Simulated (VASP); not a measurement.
Wanted: the native input for a VASP 6.6.1 run.

* Task: relaxation of cell and atoms
* Functional: revPBE
* Potentials or basis: VASP PAW PBE potentials, release 64 (Ga_d, Co_sv)
* Cutoff: 690 eV
* k mesh: 9 × 9 × 9
* Occupations: methfessel-paxton, width 0.2 eV
* Spin: collinear spin, ferromagnetic start
* Starting moments: [0.0, 0.43] μB
* Hubbard terms: Co d U = 3.5 eV
* Dipole correction: no
* Further INCAR settings: ALGO = Normal; EDIFF = 1e-07; IBRION = 2; EDIFFG = -0.01; NSW = 60; ISIF = 3

The structure of GaCo lies in POSCAR:

```
GaCo
1.0
    2.8780000000      0.0000000000      0.0000000000
    0.0000000000      2.8780000000      0.0000000000
    0.0000000000      0.0000000000      2.8780000000
Ga Co
1 1
Direct
    0.5000000000      0.5000000000      0.5000000000
    0.0000000000      0.0000000000      0.0000000000
```

The input as run:

INCAR

```
  ALGO = Normal
  EDIFF = 1E-7
  EDIFFG = -0.01
  ENCUT = 690
  GGA = RE
  GGA_COMPAT = False
  IBRION = 2
  ISIF = 3
  ISMEAR = 1
  ISPIN = 2
  LASPH = True
  LCHARG = False
  LDAU = True
  LDAUJ = 0 0
  LDAUL = -1 2
  LDAUPRINT = 1
  LDAUTYPE = 2
  LDAUU = 0 3.5
  LMAXMIX = 4
  LORBIT = 11
  LREAL = False
  LWAVE = False
  MAGMOM = 0 0.43
  NELM = 200
  NELMIN = 4
  NSW = 60
  PREC = Accurate
  SIGMA = 0.2
```

KPOINTS

```
k-points
0
Gamma
  9 9 9
```

Potentials or basis: VASP PAW PBE potentials, release 64 (Ga_d, Co_sv).

Launch:

```sh
$ cat potpaw_PBE.64/Ga_d/POTCAR potpaw_PBE.64/Co_sv/POTCAR > POTCAR
$ mpirun -np 1 vasp_std > vasp.out
```

It gave:

```
Relaxed volume                                        : 12.06 Å³/atom
Relaxed cell                                          : a = 2.889 Å, b = 2.889 Å, c = 2.889 Å, α = 90.00°, β = 90.00°, γ = 90.00°
Space group after relaxing (to 0.1 Å)                 : Pm-3m (No. 221)
Ionic steps                                           : 6
Pressure after relaxing                               : 0.0 GPa
Band gap on the k mesh                                : zero (filled and empty bands overlap)
Net moment                                            : 0.00 μB per cell
Valence electrons inside the program's atomic spheres : Ga 11.75; Co 15.23
```

Caveat: the PAW data sets were made with another functional, which shifts forces and pressure a little; the U is typed as a test and isn't derived for this compound.

Run time: 4.6 min on 1 thread of Intel(R) Xeon(R) Platinum 8488C (Sapphire Rapids) (shared host), peak memory 0.21 GiB.
